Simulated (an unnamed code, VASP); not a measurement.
One calculation of SiO2, two programs

File INCAR:

```
PREC = Accurate
ENCUT = 600
EDIFF = 1E-7
ISMEAR = -1
SIGMA = 0.05
LREAL = False
LASPH = True
NELM = 80
ALGO = Normal
ISIF = 3
LWAVE = False
LCHARG = False
IBRION = 2
NSW = 60
EDIFFG = -0.01
KPAR = 4
```

The input KPOINTS:

```
Automatic mesh
0
Gamma
  6 6 6
```

Contents of POSCAR:

```
SiO2
1.0
   -2.6233364600      4.7767535050      4.4416747250
    2.6233364600     -4.7767535050      4.4416747250
    2.6233364600      4.7767535050     -4.4416747250
Si O
4 8
Direct
    0.2603409800      0.8449448900      0.4153960900
    0.0704512000      0.1550551100      0.9153960900
    0.7396590200      0.1550551100      0.5846039100
    0.9295488000      0.8449448900      0.0846039100
    0.5000000000      0.0000000000      0.5000000000
    0.0000000000      0.0000000000      0.0000000000
    0.7931754100      0.0000000000      0.2931754100
    0.2068245900      0.5000000000      0.2068245900
    0.2068245900      0.0000000000      0.7068245900
    0.7931754100      0.5000000000      0.7931754100
    0.8693111300      0.1193111300      0.7500000000
    0.1306888700      0.8806888700      0.2500000000
```

Contents of input.yaml:

```yaml
crystal:
  lattice:
    - [-2.62333646, 4.776753505, 4.441674725]
    - [2.62333646, -4.776753505, 4.441674725]
    - [2.62333646, 4.776753505, -4.441674725]
  atoms:
    - { symbol: Si, position: [0.26034098, 0.84494489, 0.41539609] }
    - { symbol: Si, position: [0.0704512, 0.15505511, 0.91539609] }
    - { symbol: Si, position: [0.73965902, 0.15505511, 0.58460391] }
    - { symbol: Si, position: [0.9295488, 0.84494489, 0.08460391] }
    - { symbol: O, position: [0.5, 0.0, 0.5] }
    - { symbol: O, position: [0.0, 0.0, 0.0] }
    - { symbol: O, position: [0.79317541, 0.0, 0.29317541] }
    - { symbol: O, position: [0.20682459, 0.5, 0.20682459] }
    - { symbol: O, position: [0.20682459, 0.0, 0.70682459] }
    - { symbol: O, position: [0.79317541, 0.5, 0.79317541] }
    - { symbol: O, position: [0.86931113, 0.11931113, 0.75] }
    - { symbol: O, position: [0.13068887, 0.88068887, 0.25] }
hamiltonian:
  xc: lda
  pseudopotentials: { kind: paw }
kpoints:
  mp_grid: { grid: [6, 6, 6] }
scf:
  occupations: { method: fermi_dirac, width: 0.05 }
output:
  forces: true
  stress: true
  eigenvalues: true
relax:
  f_tol: 0.01
  max_steps: 40
  cell: { stress_tol: 0.05 }
```

Alike in both runs: task relaxation of cell and atoms; functional LDA; k mesh 6 × 6 × 6; occupations fermi-dirac, width 0.05 eV; no spin polarisation.

|  | VASP | unnamed code |
| --- | --- | --- |
| version | VASP 6.6.1 | unnamed code |
| potentials or method | VASP PAW LDA potentials, release 64 (Si, O) | unnamed-code PAW |
| plane-wave cutoff (eV) | 600 | 420 |
| valence electrons in the cell | 64 | 64 |

The unnamed code gave:

* gap on the k mesh at the Fermi level, each at its own relaxed structure (eV): 5.43
* relaxed volume (Å³/atom): 18.32
* relaxed length of the cell vector where the two differ most in proportion (Å): 6.998

Question: What did VASP give for the same quantities?

Answer: gap on the k mesh at the Fermi level, each at its own relaxed structure (eV): 5.43; relaxed volume (Å³/atom): 18.41; relaxed length of the cell vector where the two differ most in proportion (Å): 7.013.

LDA's correlation is that of Perdew and Zunger in VASP and of Perdew and Wang (1992) in the unnamed code.

Noted on the unnamed code's run: the plane-wave basis is chosen anew once the cell has moved, so the energies of steps on either side of that aren't comparable.

How long it took:

|  | VASP | unnamed code |
| --- | --- | --- |
| wall time | not given | 108 s |
| run on | 4 cores (one MPI rank each) | 4 threads |
| processor | AMD EPYC 9755 | Intel Xeon at 2.5 GHz (Skylake/Cascade Lake) |
| launch command | `mpirun -np 4 vasp_std > vasp.out` | `dft run input.yaml --threads 4 --pin off --max-ram 11264MiB --backend cpu --events-out ev --progress --plain --runs-dir out` |

Each time is that of a single run on a shared host, so it is rough. The unnamed code's time covers its whole relaxation, of 8 steps. The unnamed code was a development build. These times show the scale of the cost.
